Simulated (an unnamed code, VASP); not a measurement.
SnO: VASP beside the unnamed code

File INCAR:

```
SYSTEM = SnO
PREC = Accurate ; ENCUT = 520
EDIFF = 1E-6 ; ISMEAR = 0
SIGMA = 0.15 ; LREAL = .FALSE.
LASPH = .TRUE. ; NELM = 80
ALGO = Fast ; ISIF = 2
LWAVE = .FALSE. ; LCHARG = .FALSE.
GGA = PE ; IVDW = 12
NBANDS = 28
```

The input KPOINTS:

```
Automatic mesh
0
G
  12 12 10
  0 0 0
```

The input POSCAR:

```
SnO
1.0
    3.8020000000      0.0000000000      0.0000000000
    0.0000000000      3.8020000000      0.0000000000
    0.0000000000      0.0000000000      4.8360000000
Sn O
2 2
Direct
   -0.0334769123      0.5334769123      0.2385000000
    0.5000000000      0.0000000000      0.7615000000
    0.0000000000      0.0000000000      0.0000000000
    0.5000000000      0.5000000000      0.0000000000
```

Input for the unnamed code:

```yaml
crystal:
  lattice:
    - [3.802, 0.0, 0.0]
    - [0.0, 3.802, 0.0]
    - [0.0, 0.0, 4.836]
  atoms:
    - { symbol: Sn, position: [-0.0334769123, 0.5334769123, 0.2385] }
    - { symbol: Sn, position: [0.5, 0.0, 0.7615] }
    - { symbol: O, position: [0.0, 0.0, 0.0] }
    - { symbol: O, position: [0.5, 0.5, 0.0] }
basis:
  ecutwfc: 420
kpoints:
  mp_grid: { grid: [12, 12, 10] }
hamiltonian:
  xc: pbe
  dispersion: d3bj
scf:
  occupations: { method: gaussian, width: 0.15 }
output:
  forces: true
  stress: true
  eigenvalues: true
  write_density: true
  write_potential: true
  elf: true
  volumetric_format: npy
```

Alike in both runs: task single point; functional PBE; dispersion D3(BJ); k mesh 12 × 12 × 10; occupations gaussian, width 0.15 eV; no spin polarisation.

```csv
,VASP,unnamed code
version,VASP 6.6.1,unnamed code
potentials or method,"VASP PAW PBE potentials, release 64 (Sn_d, O)","scalar-relativistic, plane waves, PAW"
plane-wave cutoff (eV),520,420
valence electrons in the cell,40,40
```

```csv
,VASP,unnamed code,unnamed code less VASP
gap on the k mesh at the Fermi level (eV),none,none,-
pressure (GPa),3.2,2.9,-0.23
"traceless stress, the component that is largest in VASP (GPa)",-1.82,-1.75,+0.069
rms of the force components (eV/Å),0.428,0.399,-0.0298
```

Atom by atom the forces differ by 0.038 eV/Å (rms over components). A gap of «none» marks a metal or a gap that the smearing closes.

Time and hardware:

|  | VASP | unnamed code |
| --- | --- | --- |
| wall time | not given | 17 s |
| run on | 1 core | 2 threads |
| processor | virtual AMD Turin | AMD EPYC 9R45 (Zen 5) |
| launch command | `mpirun -np 1 vasp_std > vasp.out` | `dft run input.yaml --threads 2 --pin off --max-ram 5120MiB --backend cpu --events-out ev --progress --plain --runs-dir out` |

Each time is that of a single run on a shared host, so it is rough. A time includes anything else that the run computed. The unnamed code was a development build.
